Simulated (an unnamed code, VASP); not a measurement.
**VSi16: VASP beside the unnamed code**

```
V Si
1.0
     0.00000    5.43700    5.43700
     5.43700    0.00000    5.43700
     5.43700    5.43700    0.00000
V Si
1 16
Cartesian
  2.7185 2.7185 2.7185
  5.4370 5.4370 10.8740
  8.1555 8.1555 10.8552
  8.1555 10.8552 8.1555
  5.4558 8.1555 8.1555
  10.8552 8.1555 8.1555
  8.1555 5.4558 8.1555
  8.1555 8.1555 5.4558
  5.4370 5.4370 5.4370
  1.3074 1.3074 1.3074
  4.1296 4.1296 1.3074
  4.1296 1.3074 4.1296
  6.7852 4.0888 4.0888
  1.3074 4.1296 4.1296
  4.0888 6.7852 4.0888
  4.0888 4.0888 6.7852
  6.7852 6.7852 6.7852
```

Alike in both runs: task single point; functional PBEsol; k mesh 3 × 3 × 3; occupations gaussian, width 0.05 eV; collinear spin; Hubbard terms V d U = 3.0 eV.

```csv
,VASP,unnamed code
version,VASP 6.6.1,unnamed code
potentials or method,"VASP PAW PBE potentials, release 64 (V_sv, Si)","scalar-relativistic, plane waves, PAW"
plane-wave cutoff (eV),520,420
valence electrons in the cell,77,77
```

VASP gave:

| Item | Value |
| --- | --- |
| gap on the k mesh at the Fermi level (eV) | none |
| pressure (GPa) | 1.5 |
| rms of the force components (eV/Å) | 0.023 |
| net moment per atom (μB) | 0.22 |
| size of the moment on the site where the two differ most (μB) | 2.52 |

Which values does the unnamed code return?

gap on the k mesh at the Fermi level (eV): none; pressure (GPa): 1.5; rms of the force components (eV/Å): 0.005; net moment per atom (μB): 0.22; size of the moment on the site where the two differ most (μB): 2.41.

VASP's potentials were made for PBE, not for PBEsol. Site moments also hang on the region over which each program counts them. The programs project onto different local orbitals, so the same U acts differently, and such runs can settle in different states. Atom by atom the forces differ by 0.019 eV/Å (rms over components). A gap of «none» marks a metal or a gap that the smearing closes. The unnamed code's warnings: filled band counts differ across k points, stress scf threshold loose.

Cost of the runs:

|  | VASP | unnamed code |
| --- | --- | --- |
| wall time | not given | 6.3 s |
| run on | 1 core | 8 threads |
| processor | Intel Xeon 6975P-C (Granite Rapids) | Arm Neoverse V1 |
| launch command | `mpirun -np 1 vasp_std > vasp.out` | `dft run input.yaml --threads 8 --pin off --max-ram 16384MiB --backend cpu --events-out ev --progress --plain --runs-dir out` |

Each time is that of a single run on a shared host, so it is rough. A time includes anything else that the run computed. The unnamed code was a development build. These times show the scale of the cost.
